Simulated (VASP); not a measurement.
The system is LaMg.

```
La Mg
1.0
     0.00000    3.44500    3.44500
     3.44500    0.00000    3.44500
     3.44500    3.44500    0.00000
La Mg
1 1
Direct
  0.00000 0.00000 0.00000
  0.25000 0.25000 0.25000
```

```yaml
Program: VASP 6.6.1
Task: relaxation of cell and atoms
Functional: PBEsol
Potentials_or_basis: VASP PAW PBE potentials, release 64 (La, Mg)
Cutoff: 600 eV
k_mesh: 5 × 5 × 5
Occupations: fermi-dirac, width 0.1 eV
Spin: no spin polarisation
```

At the start: pressure 2.8 GPa; volume 40.89 Å³/atom.

Problem. How do energy, volume and symmetry change on relaxing?

Solution. Over 4 steps the energy falls by 46.1 meV/atom and the volume is 46.79 Å³/atom (+14.5 %); space group F-43m (No. 216, to 0.1 Å) before and after.

Step by step:
```csv
step,energy change (eV),largest force (eV/Å),pressure (GPa),volume (Å³)
1,0.0000,0.0000,2.79,81.77
2,-0.0870,0.0000,0.58,90.50
3,-0.0921,0.0000,-0.11,94.20
4,-0.0923,0.0000,0.00,93.59
```

Final structure:
```yaml
crystal:
  lattice:
    - [0.00000, 3.60356, 3.60356]
    - [3.60356, 0.00000, 3.60356]
    - [3.60356, 3.60356, 0.00000]
  atoms:
    - { symbol: La, position: [0.00000, 0.00000, 0.00000] }
    - { symbol: Mg, position: [0.25000, 0.25000, 0.25000] }
```

Caveat: the PAW data sets were made with another functional, which shifts forces and pressure a little.

The PBEsol cell relaxation behind this (2 atoms in its input) took 89 s of wall time on one MPI rank of Intel Xeon Platinum 8259CL (Skylake/Cascade Lake). Launch command: `mpirun -np 1 vasp_std > vasp.out`. The host was shared with other jobs, which can slow a run.
